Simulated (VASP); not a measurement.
# RhN (Pm-3m) in VASP: notebook

Runs on RhN. Level: PBE+U. Tasks: single point.

All numbers are computed with VASP 6.6.1; they aren't measurements. Logs are shortened: lines on timing, memory, paths and dates and some standing lists are left out, and cuts for length are marked.

**1. The cell of the first run**

It takes space group Pm-3m (No. 221, cubic). The conventional cell has a = 2.666 Å, b = 2.666 Å, c = 2.666 Å, α = 90.00°, β = 90.00°, γ = 90.00°. Within 3.1 Å of Rh (site symmetry m-3m) lie 8 N at 2.31 Å and 6 Rh at 2.67 Å. Within 3.1 Å of N (site symmetry m-3m) lie 8 Rh at 2.31 Å and 6 N at 2.67 Å.

**2. Single point, PBE+U, collinear spin, ferromagnetic start**

INCAR

```
  PREC = Accurate
  ENCUT = 600
  EDIFF = 1E-6
  ISMEAR = 0
  SIGMA = 0.05
  LREAL = F
  LASPH = T
  NELM = 200
  ALGO = Normal
  ISIF = 2
  LWAVE = F
  LCHARG = F
  ISPIN = 2
  MAGMOM = 4 0
  LORBIT = 11
  LMAXMIX = 4
  LDAU = T
  LDAUTYPE = 2
  LDAUL = 2 -1
  LDAUU = 3 0
  LDAUJ = 0 0
  LDAUPRINT = 1
  GGA = PE
  NBANDS = 21
  GGA_COMPAT = F
```

KPOINTS

```
Automatic mesh
0
Gamma
  7 7 7
```

POSCAR

```
RhN
1.0
    2.6663967600      0.0000000000      0.0000000000
    0.0000000000      2.6663967600      0.0000000000
    0.0000000000      0.0000000000      2.6663967600
Rh N
1 1
Direct
    0.0000000000      0.0000000000      0.0000000000
    0.5000000000      0.5000000000      0.5000000000
```

Potentials or basis: VASP PAW PBE potentials, release 64 (Rh_pv, N).

On the command line:

```
$ cat potpaw_PBE.64/Rh_pv/POTCAR potpaw_PBE.64/N/POTCAR > POTCAR
$ mpirun -np 1 vasp_std > vasp.out
```

OUTCAR:

```text
PREC = Accurate
   ENCUT = 600
   EDIFF = 1E-6
   ISMEAR = 0
   LREAL = F
   LASPH = T
   NELM = 200
   ISIF = 2
   ISPIN = 2
   LORBIT = 11
   GGA = PE

 ion  position               nearest neighbor table
   1  0.000  0.000  0.000-   2 2.31   2 2.31   2 2.31   2 2.31   2 2.31   2 2.31   2 2.31   2 2.31

   2  0.500  0.500  0.500-   1 2.31   1 2.31   1 2.31   1 2.31   1 2.31   1 2.31   1 2.31   1 2.31

  LATTYP: Found a simple cubic cell.
 ALAT       =     2.6663967600

  Lattice vectors:

 A1 = (   2.6663967600,   0.0000000000,   0.0000000000)
 A2 = (   0.0000000000,   2.6663967600,   0.0000000000)
 A3 = (   0.0000000000,   0.0000000000,   2.6663967600)

Analysis of symmetry for initial positions (statically):
=====================================================================
 Subroutine PRICEL returns:
 Original cell was already a primitive cell.

 Routine SETGRP: Setting up the symmetry group for a
 simple cubic supercell.

 Subroutine GETGRP returns: Found 48 space group operations
 (whereof 48 operations were pure point group operations)
 out of a pool of 48 trial point group operations.

The static configuration has the point symmetry O_h .

Analysis of symmetry for dynamics (positions and initial velocities):
=====================================================================
 Subroutine PRICEL returns:
 Original cell was already a primitive cell.

 Routine SETGRP: Setting up the symmetry group for a
 simple cubic supercell.

 Subroutine GETGRP returns: Found 48 space group operations
 (whereof 48 operations were pure point group operations)
 out of a pool of 48 trial point group operations.

The dynamic configuration has the point symmetry O_h .

Analysis of structural, dynamic, and magnetic symmetry:
=====================================================================
 Subroutine PRICEL returns:
 Original cell was already a primitive cell.

 Routine SETGRP: Setting up the symmetry group for a
 simple cubic supercell.

 Subroutine GETGRP returns: Found 48 space group operations
 (whereof 48 operations were pure point group operations)
 out of a pool of 48 trial point group operations.

The overall configuration has the point symmetry O_h .

 Subroutine INISYM returns: Found 48 space group operations
 (whereof 48 operations are pure point group operations),
 and found     1 'primitive' translations

----------------------------------------------------------------------------------------

                                     Primitive cell

  volume of cell :      18.9572

  direct lattice vectors                    reciprocal lattice vectors
     2.666396760  0.000000000  0.000000000     0.375037959  0.000000000  0.000000000
     0.000000000  2.666396760  0.000000000     0.000000000  0.375037959  0.000000000
     0.000000000  0.000000000  2.666396760     0.000000000  0.000000000  0.375037959

  length of vectors
     2.666396760  2.666396760  2.666396760     0.375037959  0.375037959  0.375037959

  position of ions in fractional coordinates (direct lattice)
     0.000000000  0.000000000  0.000000000
     0.500000000  0.500000000  0.500000000

  ion indices of the primitive-cell ions
   primitive index   ion index
                 1           1
                 2           2

----------------------------------------------------------------------------------------

 KPOINTS: Automatic mesh

Automatic generation of k-mesh.
 Grid dimensions read from file:
 generate k-points for:    7    7    7

 Generating k-lattice:

  Cartesian coordinates                     Fractional coordinates (reciprocal lattice)
     0.053576851  0.000000000  0.000000000     0.142857143  0.000000000  0.000000000
     0.000000000  0.053576851  0.000000000     0.000000000  0.142857143  0.000000000
     0.000000000  0.000000000  0.053576851     0.000000000  0.000000000  0.142857143

  Length of vectors
     0.053576851  0.053576851  0.053576851

  Shift w.r.t. Gamma in fractional coordinates (k-lattice)
     0.000000000  0.000000000  0.000000000

 Subroutine IBZKPT returns following result:
 ===========================================

 Found     20 irreducible k-points:

 Following reciprocal coordinates:
            Coordinates               Weight
  0.000000  0.000000  0.000000      1.000000
  0.142857  0.000000  0.000000      6.000000
  0.285714  0.000000  0.000000      6.000000
  0.428571  0.000000  0.000000      6.000000
  0.142857  0.142857  0.000000     12.000000
  0.285714  0.142857  0.000000     24.000000
[... 12 lines left out ...]
  0.428571  0.428571  0.285714     24.000000
  0.428571  0.428571  0.428571      8.000000
   k-points           NKPTS =     20   k-points in BZ     NKDIM =     20   number of bands    NBANDS=     21
   number of dos      NEDOS =    301   number of ions     NIONS =      2
   total plane-waves  NPLWV =  13824
   dimension x,y,z NGX =    24 NGY =   24 NGZ =   24
   dimension x,y,z NGXF=    48 NGYF=   48 NGZF=   48
   ions per type =               1   1
   NGX,Y,Z   is equivalent  to a cutoff of  14.96, 14.96, 14.96 a.u.
   NGXF,Y,Z  is equivalent  to a cutoff of  29.93, 29.93, 29.93 a.u.
 SYSTEM =  unknown system
   PREC   = accura    normal or accurate (medium, high low for compatibility)
   ISTART =      0    job   : 0-new  1-cont  2-samecut
   ICHARG =      2    charge: 1-file 2-atom 10-const
   ISPIN  =      2    spin polarized calculation?
   LNONCOLLINEAR =      F non collinear calculations
   LSORBIT =      F    spin-orbit coupling
   LASPH  =      T    aspherical Exc in radial PAW
   ENCUT  =  600.0 eV  44.10 Ry    6.64 a.u.   5.33  5.33  5.33*2*pi/ulx,y,z
   NELM   =    200;   NELMIN=  2; NELMDL= -5     # of ELM steps
   EDIFF  = 0.1E-05   stopping-criterion for ELM
   LREAL  =      F    real-space projection
[... 7 lines left out ...]
   TEBEG  =    0.0;   TEEND  =   0.0 temperature during run
   PSTRESS=    0.0 pullay stress
   NELECT =      20.0000    total number of electrons
   NUPDOWN=      -1.0000    fix difference up-down
   EMIN   =  10.00;   EMAX   =-10.00  energy-range for DOS
   EFERMI =   0.00;   METHOD = LEGACY
   ISMEAR =     0;   SIGMA  =   0.05  broadening in eV -4-tet -1-fermi 0-gaus
   EFERMI_NEDOS =   21; number of points for ismear=-14 and -15
   IALGO  =     38    algorithm
   IMIX   =      4    mixing-type and parameters
     AMIX     =   0.40;   BMIX     =  1.00
     AMIX_MAG =   1.60;   BMIX_MAG =  1.00
  volume/ion in A,a.u.               =       9.48        63.96
  Fermi-wavevector in a.u.,A,eV,Ry     =   1.666582  3.149384 37.790128  2.777496
  Thomas-Fermi vector in A             =   2.752753
   LORBIT       =     11    0 simple, 1 ext, 2 COOP (PROOUT), +10 PAW based schemes
 LDA+U is selected, type is set to LDAUTYPE =  2
   angular momentum for each species LDAUL =     2   -1
   U (eV)           for each species LDAUU =   3.0  0.0
   J (eV)           for each species LDAUJ =   0.0  0.0
   GGA     = PE    functional components
   LHFCALC =     F    Hartree Fock is set to
   AEXX    =    0.0000 exact exchange contribution
   IVDW    =     0    specifies the selected vdW correction
   LEPSILON=     F    determine dielectric tensor
   LRPA    =     F    only Hartree local field effects (RPA)
 spin polarized calculation
 Gauss-broadening in eV      SIGMA  =   0.05
  energy-cutoff  :      600.00
  volume of cell :       18.96
 maximum number of plane-waves:       651
 NGX is ok and might be reduce to    24

atom =   1  type =  1  l = 2

 onsite density matrix

spin component  1

  0.7462  0.0000 -0.0000  0.0000  0.0000
  0.0000  0.7462 -0.0000 -0.0000  0.0000
 -0.0000 -0.0000  0.9022  0.0000 -0.0000
  0.0000 -0.0000  0.0000  0.7462 -0.0000
  0.0000  0.0000 -0.0000 -0.0000  0.9022

spin component  2

  0.6571  0.0000  0.0000  0.0000 -0.0000
  0.0000  0.6571  0.0000 -0.0000 -0.0000
  0.0000  0.0000  0.6376 -0.0000 -0.0000
  0.0000 -0.0000 -0.0000  0.6571  0.0000
 -0.0000 -0.0000 -0.0000  0.0000  0.6376

 occupancies and eigenvectors

  o =  0.6376  v =  0.0000  0.0000  0.0000  0.0000  0.0000  0.0000 -0.0000  0.3207 -0.0000  0.9472      0.0000  0.0000  0.0000  0.0000  0.0000  0.0000  0.0000  0.0000  0.0000  0.0000
  o =  0.6376  v =  0.0000  0.0000  0.0000  0.0000  0.0000  0.0000  0.0000 -0.9472 -0.0000  0.3207      0.0000  0.0000  0.0000  0.0000  0.0000  0.0000  0.0000  0.0000  0.0000  0.0000
  o =  0.6571  v =  0.0000  0.0000  0.0000  0.0000  0.0000  0.0000  0.2842  0.0000 -0.9588 -0.0000      0.0000  0.0000  0.0000  0.0000  0.0000  0.0000  0.0000  0.0000  0.0000  0.0000
  o =  0.6571  v =  0.0000  0.0000  0.0000  0.0000  0.0000  1.0000  0.0000  0.0000  0.0000  0.0000      0.0000  0.0000  0.0000  0.0000  0.0000  0.0000  0.0000  0.0000  0.0000  0.0000
  o =  0.6571  v =  0.0000  0.0000  0.0000  0.0000  0.0000  0.0000 -0.9588 -0.0000 -0.2842  0.0000      0.0000  0.0000  0.0000  0.0000  0.0000  0.0000  0.0000  0.0000  0.0000  0.0000
  o =  0.7462  v =  0.0000 -0.9437 -0.0000 -0.3308  0.0000  0.0000  0.0000  0.0000  0.0000  0.0000      0.0000  0.0000  0.0000  0.0000  0.0000  0.0000  0.0000  0.0000  0.0000  0.0000
  o =  0.7462  v =  0.0000 -0.3308  0.0000  0.9437  0.0000  0.0000  0.0000  0.0000  0.0000  0.0000      0.0000  0.0000  0.0000  0.0000  0.0000  0.0000  0.0000  0.0000  0.0000  0.0000
  o =  0.7462  v =  1.0000  0.0000  0.0000  0.0000  0.0000  0.0000  0.0000  0.0000  0.0000  0.0000      0.0000  0.0000  0.0000  0.0000  0.0000  0.0000  0.0000  0.0000  0.0000  0.0000
  o =  0.9022  v =  0.0000  0.0000 -0.9999  0.0000 -0.0112  0.0000  0.0000  0.0000  0.0000  0.0000      0.0000  0.0000  0.0000  0.0000  0.0000  0.0000  0.0000  0.0000  0.0000  0.0000
  o =  0.9022  v =  0.0000 -0.0000  0.0112  0.0000 -0.9999  0.0000  0.0000  0.0000  0.0000  0.0000      0.0000  0.0000  0.0000  0.0000  0.0000  0.0000  0.0000  0.0000  0.0000  0.0000

 number of electron      19.9999999 magnetization       0.9359803

 Free energy of the ion-electron system (eV)
  ---------------------------------------------------
  ext. energy  EPLUGINS =         0.00000000
  ---------------------------------------------------
  free energy    TOTEN  =        -9.97040047 eV

  energy without entropy =       -9.96790580  energy(sigma->0) =       -9.96915313

 E-fermi :  11.4565     XC(G=0): -14.1560

 val. band max:       11.4474547928   @ k =   0.1429   0.1429   0.1429
 cond. band min:      11.4796990236   @ k =   0.4286   0.1429   0.1429
 fundamental gap:      0.0322442308
 Fermi energy:        11.4565097150

 spin component 1

 k-point     1 :       0.0000    0.0000    0.0000
  band No.  band energies     occupation
      1     -35.1413      1.00000
      2     -35.1413      1.00000
      3     -35.1413      1.00000
      4      -5.7905      1.00000
      5       5.0244      1.00000
      6       5.0244      1.00000
[... 13 lines left out ...]
     20      37.2825      0.00000
     21      37.2825      0.00000
[... 433 lines left out ...]
 k-point    20 :       0.4286    0.4286    0.4286
  band No.  band energies     occupation
      1     -35.4641      1.00000
      2     -35.4613      1.00000
      3     -35.4613      1.00000
      4      -2.0014      1.00000
      5       3.1378      1.00000
      6       3.1378      1.00000
[... 13 lines left out ...]
     20      36.2506      0.00000
     21      44.4604      0.00000
 Fermi energy:        11.4565097150

 spin component 2

 k-point     1 :       0.0000    0.0000    0.0000
  band No.  band energies     occupation
      1     -34.4897      1.00000
      2     -34.4897      1.00000
      3     -34.4897      1.00000
      4      -5.6093      1.00000
      5       6.3634      1.00000
      6       6.3634      1.00000
[... 13 lines left out ...]
     20      37.4306      0.00000
     21      37.4306      0.00000
[... 433 lines left out ...]
 k-point    20 :       0.4286    0.4286    0.4286
  band No.  band energies     occupation
      1     -34.8158      1.00000
      2     -34.8129      1.00000
      3     -34.8129      1.00000
      4      -1.7547      1.00000
      5       3.5392      1.00000
      6       3.5392      1.00000
[... 13 lines left out ...]
     20      36.5462      0.00000
     21      44.6400      0.00000

------------------------ aborting loop because EDIFF is reached ----------------------------------------

  FORCE on cell =-STRESS in cart. coord.  units (eV):
  Direction    XX          YY          ZZ          XY          YZ          ZX
  --------------------------------------------------------------------------------------
  -------------------------------------------------------------------------------------
  Total        1.3672783      1.3672783      1.3672783     -0.0000000      0.0000000      0.0000000
  in kB      115.5561800    115.5561800    115.5561800     -0.0000000      0.0000000      0.0000000
  external PRESSURE =     115.5561800 kB  Pullay stress =       0.0000000 kB

 VOLUME and BASIS-vectors are now :
 -----------------------------------------------------------------------------
  energy-cutoff  :      600.00
  volume of cell :       18.96
      direct lattice vectors                 reciprocal lattice vectors
     2.666396760  0.000000000  0.000000000     0.375037959  0.000000000  0.000000000
     0.000000000  2.666396760  0.000000000     0.000000000  0.375037959  0.000000000
     0.000000000  0.000000000  2.666396760     0.000000000  0.000000000  0.375037959

 POSITION                                       TOTAL-FORCE (eV/Angst)
 -----------------------------------------------------------------------------------
      0.00000      0.00000      0.00000         0.000000      0.000000      0.000000
      1.33320      1.33320      1.33320         0.000000      0.000000      0.000000
 -----------------------------------------------------------------------------------
    total drift:                                0.000000      0.000000     -0.000000

  FREE ENERGIE OF THE ION-ELECTRON SYSTEM (eV)
  ---------------------------------------------------
  free  energy   TOTEN  =        -9.9704004680 eV

  energy  without entropy=       -9.9679057955  energy(sigma->0) =       -9.96915313

 total charge

# of ion       s       p       d       tot
------------------------------------------
    1        0.303   6.270   7.239  13.811
    2        1.325   2.163   0.000   3.488
--------------------------------------------------
tot          1.628   8.433   7.239  17.300

 magnetization (x)

# of ion       s       p       d       tot
------------------------------------------
    1        0.004   0.006   0.795   0.805
    2        0.021   0.094   0.000   0.115
--------------------------------------------------
tot          0.025   0.100   0.795   0.920
```

Wall time 28 s (1 thread of Intel Xeon (Emerald Rapids), shared host); peak memory 0.16 GiB.

Results:

```yaml
Free_energy: -9.9704 eV
Pressure: 11.6 GPa
Net_moment: 0.94 μB per cell
Site_moments: Rh +0.81; N +0.12 μB
Valence_electrons_inside_the_program's_atomic_spheres: Rh 13.81; N 3.49
```

Levels at points of the mesh, in eV from the Fermi level:
Spin up:
```csv
k point,band 6,band 7,band 8,band 9,band 10,band 11,band 12,band 13,band 14,band 15
"(0.00, 0.00, 0.00)",-6.43,-1.66,-1.66,-1.66,-1.22,-1.22,-1.22,4.38,17.18,17.18
```
Spin down:
```tsv
k point	band 6	band 7	band 8	band 9	band 10	band 11	band 12	band 13	band 14	band 15
(0.00, 0.00, 0.00)	-5.09	-1.45	-1.45	-1.45	-0.45	-0.45	-0.45	4.66	17.68	17.68
```

Eigenvalues of the final occupation matrices:
```tsv
site	spin	trace	eigenvalues
site 1 d	1	4.04	0.75 0.75 0.75 0.90 0.90
site 1 d	2	3.25	0.64 0.64 0.66 0.66 0.66
```

Caveat: the cell stands under pressure. The state reached can hang on the start; a lower one may exist.

(Continued in part 2 of 2.)
